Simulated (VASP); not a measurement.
# BeSe (F-43m) in VASP: G0W0 quasiparticle levels with r2SCAN

Aim: the G0W0 quasiparticle levels of BeSe with r2SCAN.

Program: VASP 6.6.1. These are calculated values, not measurements. Logs are shortened: lines on timing, memory, paths and dates and some standing lists are left out, and cuts for length are marked.

**1. The cell of the first run**

The structure is cubic, space group F-43m (No. 216). The conventional cell has a = 5.162 Å, b = 5.162 Å, c = 5.162 Å, α = 90.00°, β = 90.00°, γ = 90.00°. Be (site symmetry -43m) has 4 Se at 2.24 Å within 3.0 Å. Within 3.0 Å of Se (site symmetry -43m) lie 4 Be at 2.24 Å.

**2. G0W0 quasiparticle levels, r2SCAN**

Input file POSCAR:

```
BeSe
1.0
    0.0000000000      2.5810355899      2.5810355899
    2.5810355899      0.0000000000      2.5810355899
    2.5810355899      2.5810355899      0.0000000000
Be Se
1 1
Direct
    0.0000000000      0.0000000000      0.0000000000
    0.2500000000      0.2500000000      0.2500000000
```

Input file INCAR.step1:

```
PREC = Accurate
ENCUT = 500
EDIFF = 1E-8
ISMEAR = 0
SIGMA = 0.01
LREAL = False
LASPH = True
NELM = 60
ALGO = Normal
LWAVE = True
LCHARG = False
METAGGA = R2SCAN
LMIXTAU = True
```

Input file INCAR.step2:

```
PREC = Accurate
ENCUT = 500
EDIFF = 1E-8
ISMEAR = 0
SIGMA = 0.01
LREAL = False
LASPH = True
NELM = 1
ALGO = Exact
LWAVE = True
LCHARG = False
METAGGA = R2SCAN
LMIXTAU = True
NBANDS = 34
LOPTICS = True
ISTART = 1
```

Input file INCAR.step3:

```
PREC = Accurate
ENCUT = 500
EDIFF = 1E-8
ISMEAR = 0
SIGMA = 0.01
LREAL = False
LASPH = True
ALGO = EVGW0
LWAVE = False
LCHARG = False
METAGGA = R2SCAN
LMIXTAU = True
NELMGW = 1
NBANDS = 34
ENCUTGW = 60
NOMEGA = 48
PRECFOCK = Fast
ISTART = 1
NBANDSGW = 12
```

Input file KPOINTS:

```
Automatic mesh
0
Gamma
  4 4 4
```

Potentials or basis: VASP PAW PBE potentials, release 64 (Be_GW, Se_GW).

Run with:

```sh
> cat potpaw_PBE.64/Be_GW/POTCAR potpaw_PBE.64/Se_GW/POTCAR > POTCAR
> cp INCAR.step1 INCAR
> mpirun -np 1 vasp_std > vasp.out
> cp INCAR.step2 INCAR
> mpirun -np 1 vasp_std > vasp.out
> cp INCAR.step3 INCAR
> mpirun -np 1 vasp_std > vasp.out
```

OUTCAR:

```text
PREC = Accurate
   ENCUT = 500
   EDIFF = 1E-8
   ISMEAR = 0
   LREAL = False
   LASPH = True
   METAGGA = R2SCAN
   NELMGW = 1
   ENCUTGW = 60
   PRECFOCK = Fast
   ISTART = 1

 ion  position               nearest neighbor table
   1  0.000  0.000  0.000-   2 2.24   2 2.24   2 2.24   2 2.24
   2  0.250  0.250  0.250-   1 2.24   1 2.24   1 2.24   1 2.24

  LATTYP: Found a face centered cubic cell.
 ALAT       =     5.1620711798

  Lattice vectors:

 A1 = (   0.0000000000,   2.5810355899,   2.5810355899)
 A2 = (   2.5810355899,   0.0000000000,   2.5810355899)
 A3 = (   2.5810355899,   2.5810355899,   0.0000000000)

Analysis of symmetry for initial positions (statically):
=====================================================================
 Subroutine PRICEL returns:
 Original cell was already a primitive cell.

 Routine SETGRP: Setting up the symmetry group for a
 face centered cubic supercell.

 Subroutine GETGRP returns: Found 24 space group operations
 (whereof 24 operations were pure point group operations)
 out of a pool of 48 trial point group operations.

The static configuration has the point symmetry T_d .

Analysis of symmetry for dynamics (positions and initial velocities):
=====================================================================
 Subroutine PRICEL returns:
 Original cell was already a primitive cell.

 Routine SETGRP: Setting up the symmetry group for a
 face centered cubic supercell.

 Subroutine GETGRP returns: Found 24 space group operations
 (whereof 24 operations were pure point group operations)
 out of a pool of 48 trial point group operations.

The dynamic configuration has the point symmetry T_d .

 Subroutine INISYM returns: Found 24 space group operations
 (whereof 24 operations are pure point group operations),
 and found     1 'primitive' translations

----------------------------------------------------------------------------------------

                                     Primitive cell

  volume of cell :      34.3884

  direct lattice vectors                    reciprocal lattice vectors
     0.000000000  2.581035590  2.581035590    -0.193720692  0.193720692  0.193720692
     2.581035590  0.000000000  2.581035590     0.193720692 -0.193720692  0.193720692
     2.581035590  2.581035590  0.000000000     0.193720692  0.193720692 -0.193720692

  length of vectors
     3.650135536  3.650135536  3.650135536     0.335534081  0.335534081  0.335534081

  position of ions in fractional coordinates (direct lattice)
     0.000000000  0.000000000  0.000000000
     0.250000000  0.250000000  0.250000000

  ion indices of the primitive-cell ions
   primitive index   ion index
                 1           1
                 2           2

----------------------------------------------------------------------------------------

 KPOINTS: Automatic mesh

Automatic generation of k-mesh.
 Grid dimensions read from file:
 generate k-points for:    4    4    4

 Generating k-lattice:

  Cartesian coordinates                     Fractional coordinates (reciprocal lattice)
    -0.048430173  0.048430173  0.048430173     0.250000000  0.000000000  0.000000000
     0.048430173 -0.048430173  0.048430173     0.000000000  0.250000000  0.000000000
     0.048430173  0.048430173 -0.048430173     0.000000000  0.000000000  0.250000000

  Length of vectors
     0.083883520  0.083883520  0.083883520

  Shift w.r.t. Gamma in fractional coordinates (k-lattice)
     0.000000000  0.000000000  0.000000000

 Subroutine IBZKPT returns following result:
 ===========================================

 Found      8 irreducible k-points:

 Following reciprocal coordinates:
            Coordinates               Weight
  0.000000  0.000000  0.000000      1.000000
  0.250000  0.000000  0.000000      8.000000
  0.500000  0.000000  0.000000      4.000000
  0.250000  0.250000  0.000000      6.000000
  0.500000  0.250000  0.000000     24.000000
 -0.250000  0.250000  0.000000     12.000000
  0.500000  0.500000  0.000000      3.000000
 -0.250000  0.500000  0.250000      6.000000
   k-points           NKPTS =      8   k-points in BZ     NKDIM =     64   number of bands    NBANDS=     34
   number of dos      NEDOS =    301   number of ions     NIONS =      2
   total plane-waves  NPLWV =  21952
   dimension x,y,z NGX =    28 NGY =   28 NGZ =   28
   dimension x,y,z NGXF=    56 NGYF=   56 NGZF=   56
   ions per type =               1   1
   NGX,Y,Z   is equivalent  to a cutoff of  12.75, 12.75, 12.75 a.u.
   NGXF,Y,Z  is equivalent  to a cutoff of  25.51, 25.51, 25.51 a.u.
 SYSTEM =  unknown system
   PREC   = accura    normal or accurate (medium, high low for compatibility)
   ISTART =      1    job   : 0-new  1-cont  2-samecut
   ICHARG =      0    charge: 1-file 2-atom 10-const
   ISPIN  =      1    spin polarized calculation?
   LNONCOLLINEAR =      F non collinear calculations
   LSORBIT =      F    spin-orbit coupling
   LASPH  =      T    aspherical Exc in radial PAW
   ENCUT  =  500.0 eV  36.75 Ry    6.06 a.u.   6.66  6.66  6.66*2*pi/ulx,y,z
   NELM   =     60;   NELMIN=  2; NELMDL=  0     # of ELM steps
   EDIFF  = 0.1E-07   stopping-criterion for ELM
   LREAL  =      F    real-space projection
   EDIFFG = 0.1E-06   stopping-criterion for IOM
   NSW    =      0    number of steps for IOM
   IBRION =     -1    ionic relax: 0-MD 1-quasi-New 2-CG
   NFREE  =      0    steps in history (QN), initial steepest desc. (CG)
   ISIF   =      0    stress and relaxation
   ISYM   =      3    0-nonsym 1-usesym 2-fastsym
   POTIM  = 0.5000    time-step for ionic-motion
   TEBEG  =    0.0;   TEEND  =   0.0 temperature during run
   PSTRESS=    0.0 pullay stress
   NELECT =       8.0000    total number of electrons
   NUPDOWN=      -1.0000    fix difference up-down
   EMIN   =  10.00;   EMAX   =-10.00  energy-range for DOS
   EFERMI =   0.00;   METHOD = LEGACY
   ISMEAR =     0;   SIGMA  =   0.01  broadening in eV -4-tet -1-fermi 0-gaus
   EFERMI_NEDOS =   21; number of points for ismear=-14 and -15
   IALGO  =     38    algorithm
   IMIX   =      4    mixing-type and parameters
     AMIX     =   0.40;   BMIX     =  1.00
     AMIX_MAG =   1.60;   BMIX_MAG =  1.00
  volume/ion in A,a.u.               =      17.19       116.03
  Fermi-wavevector in a.u.,A,eV,Ry     =   1.006856  1.902683 13.793037  1.013760
  Thomas-Fermi vector in A             =   2.139625
   LORBIT       =      0    0 simple, 1 ext, 2 COOP (PROOUT), +10 PAW based schemes
   METAGGA = R2SCAN    functional components
   LHFCALC =     T    Hartree Fock is set to
   PRECFOCK=fast      Normal, Fast or Accurate (Low or Medium for compatibility)
   ENCUT4O =  -1.0   cutoff for four orbital integrals eV
   NKREDX  =     1    reduce k-point grid by
   NKREDY  =     1    reduce k-point grid by
   NKREDZ  =     1    reduce k-point grid by
   AEXX    =    1.0000 exact exchange contribution
   HFSCREEN=    0.0000 screening length (either q_TF or 0.3 A-1)
   HFSCREENC=   0.0000 screening length for correlation (either q_TF or 0.3 A-1)
   ENCUTFOCK=  -1.0 apply spherical cutoff to Coloumb kernel
   IVDW    =     0    specifies the selected vdW correction
   LEPSILON=     F    determine dielectric tensor
   LRPA    =     F    only Hartree local field effects (RPA)
   LRPAFORCE           =     F    calculate RPA forces
   ENCUTGW             =  60.0    cutoff for response function in eV
   ENCUTGWSOFT         =  48.0    soft cutoff for Coulomb kernel in GW response function in eV
   ENCUTLF             =  -1.0    cutoff for local field effects
   NELMGW              =     1    number of iterations in solving QP/BSE equation
   NELMHF              =     1    number of iterations in the inner HF iteration
   NKREDLFX            =     1    NKREDLFY  =   1   NKREDLFZ  =   1
 non-spin polarized calculation
 Gauss-broadening in eV      SIGMA  =   0.01
  energy-cutoff  :      500.00
  volume of cell :       34.39
 maximum number of plane-waves:       893
 NGX is ok and might be reduce to    28
  NGX = 16; NGY = 16; NGZ = 16
   NGX = 13   NGY = 13   NGZ = 13
 maximum number of plane-waves:        43
 NGX is ok and might be reduce to    10

 QP shifts <psi_nk| G(iteration)W_0 |psi_nk>: iteration 1
 for sc-GW calculations column KS-energies equals QP-energies in previous step
 and V_xc(KS)=  KS-energies - (<T + V_ion + V_H > + <T+V_H+V_ion>^1  + <V_x>^1)

 k-point   1 :       0.0000    0.0000    0.0000
  band No.  KS-energies  QP-energies   sigma(KS)   V_xc(KS)     V^pw_x(r,r')   Z            occupation Imag(sigma)

      1     -11.5670     -11.6579     -13.1775     -13.0594     -20.0870       0.7689       2.0000       1.4591
      2       2.6964       2.5319     -13.0703     -12.8664     -15.1858       0.8069       2.0000       0.0706
      3       2.6964       2.5319     -13.0703     -12.8664     -15.1858       0.8069       2.0000       0.0706
      4       2.6964       2.5319     -13.0703     -12.8664     -15.1858       0.8069       2.0000       0.0706
      5       7.7179       8.2590      -8.7756      -9.4452      -4.8995       0.8080       0.0000      -0.0915
      6       8.2810       8.9167      -8.6211      -9.4129      -4.8064       0.8029       0.0000      -0.0902
      7       8.2810       8.9167      -8.6211      -9.4129      -4.8064       0.8029       0.0000      -0.0902
      8       8.2810       8.9167      -8.6211      -9.4129      -4.8064       0.8029       0.0000      -0.0902
      9      15.5957      15.4502      -7.6987      -7.5086      -2.3254       0.7652       0.0000      -0.3323
     10      15.8118      16.4872      -8.7983      -9.6588      -4.2751       0.7848       0.0000      -0.2247
     11      15.8118      16.4872      -8.7983      -9.6588      -4.2751       0.7848       0.0000      -0.2247
     12      18.2247      18.0276      -7.5288      -7.2766      -2.0988       0.7815       0.0000      -0.5554

 k-point   2 :       0.2500    0.0000    0.0000
  band No.  KS-energies  QP-energies   sigma(KS)   V_xc(KS)     V^pw_x(r,r')   Z            occupation Imag(sigma)
[... 97 lines left out ...]
      1      -9.6571      -9.4378     -13.6007     -13.8950     -20.1479       0.7449       2.0000       1.0657
      2      -1.8164      -2.3973     -12.2749     -11.5144     -15.4732       0.7637       2.0000       0.1355
      3      -1.1504      -1.6707     -11.9984     -11.3283     -14.8024       0.7764       2.0000       0.1121
      4      -0.6040      -1.0943     -11.8705     -11.2464     -14.4391       0.7856       2.0000       0.0986
      5       9.3110       9.8028      -8.6325      -9.2422      -4.9014       0.8065       0.0000      -0.0977
      6      10.5928      11.0870      -8.4056      -9.0357      -3.8559       0.7843       0.0000      -0.1334
      7      10.7129      11.1447      -8.2053      -8.7457      -4.0579       0.7991       0.0000      -0.1127
      8      11.2788      12.0496      -9.4379     -10.4252      -5.1370       0.7806       0.0000      -0.1378
      9      17.0687      17.4451      -9.3492      -9.8499      -3.8577       0.7516       0.0000      -0.4619
     10      17.1223      17.7318      -8.9655      -9.7630      -3.6638       0.7642       0.0000      -0.3879
     11      19.6505      20.1722      -8.7676      -9.4406      -3.3253       0.7751       0.0000      -0.5611
     12      20.6684      20.8471      -8.5442      -8.7667      -3.0372       0.8034       0.0000      -0.8090
```

Run time: 62 s. Hardware: 1 thread of AMD EPYC 9R45 (Zen 5), shared host; peak memory 0.28 GiB.

Results:

```
Band gap on the k mesh, mean-field level : 3.11 eV, indirect (least direct gap 5.02 eV)
Quasiparticle gap                        : 3.60 eV
Least direct quasiparticle gap           : 5.73 eV
```

Caveat: the k points lie up to 0.53 Å⁻¹ apart; bands, screening cutoff and mesh are small and nothing is extrapolated, so the quasiparticle values aren't converged. A k mesh can miss the band edges.
